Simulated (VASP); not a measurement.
Wanted: the native input for a VASP 6.6.1 run.

```yaml
Task: relaxation of cell and atoms
Functional: PBE
Potentials_or_basis: VASP PAW PBE potentials, release 64 (Al, In_d, Sb)
Cutoff: 600 eV
k_mesh: 12 × 12 × 4
Occupations: gaussian, width 0.02 eV
Spin: no spin polarisation
Dipole_correction: no
Further_INCAR_settings: ALGO = Normal; EDIFF = 1e-07; IBRION = 2; EDIFFG = -0.01; NSW = 100; ISIF = 3
```

The structure of Al2InSb3 lies in POSCAR:

```
Al2InSb3
1.0
    4.4867463033      0.0000000000      0.0000000000
   -2.2433731516      3.8856362790      0.0000000000
    0.0000000000      0.0000000000     11.0147934915
Al In Sb
2 1 3
Direct
    0.3333333333      0.6666666667      0.4113084672
    0.6666666667      0.3333333333      0.0883115730
    0.0000000000      0.0000000000      0.7519765287
    0.0000000000      0.0000000000      0.0109207693
    0.3333333333      0.6666666667      0.6543956534
    0.6666666667      0.3333333333      0.3330870085
```

The input as run:

INCAR

```
PREC = Accurate
ENCUT = 600
EDIFF = 1E-7
ISMEAR = 0
SIGMA = 0.02
LREAL = False
LASPH = True
NELM = 60
ALGO = Normal
ISIF = 3
LWAVE = False
LCHARG = False
GGA = PE
IBRION = 2
NSW = 100
EDIFFG = -0.01
LUSENCCL = False
```

KPOINTS

```
Automatic mesh
0
Gamma
  12 12 4
```

Potentials or basis: VASP PAW PBE potentials, release 64 (Al, In_d, Sb).

The run is started by

```console
$ cat potpaw_PBE.64/Al/POTCAR potpaw_PBE.64/In_d/POTCAR potpaw_PBE.64/Sb/POTCAR > POTCAR
$ mpirun -np 1 vasp_std > vasp.out
```

Results of the run:

The relaxed volume is 32.22 Å³/atom and the relaxed cell is a = 4.497 Å, b = 4.497 Å, c = 11.037 Å, α = 90.00°, β = 90.00°, γ = 120.00°. The space group after relaxing (to 0.1 Å) is P3m1 (No. 156), the energy gained by relaxing is 0.2 meV/atom and the ionic steps are 6. The pressure after relaxing is 0.0 GPa, the largest force after relaxing is 0.007 eV/Å and the band gap on the k mesh is 0.43 eV.

Caveat: semilocal functionals underestimate gaps, and a narrow one can read as zero; spin-orbit coupling is left out, which moves the levels of the heavy elements.

Wall time 16 min on 1 × NVIDIA H100 80GB with 1 thread of AMD EPYC 7R13 Processor (Zen 3) (shared host), peak memory 1.6 GiB.
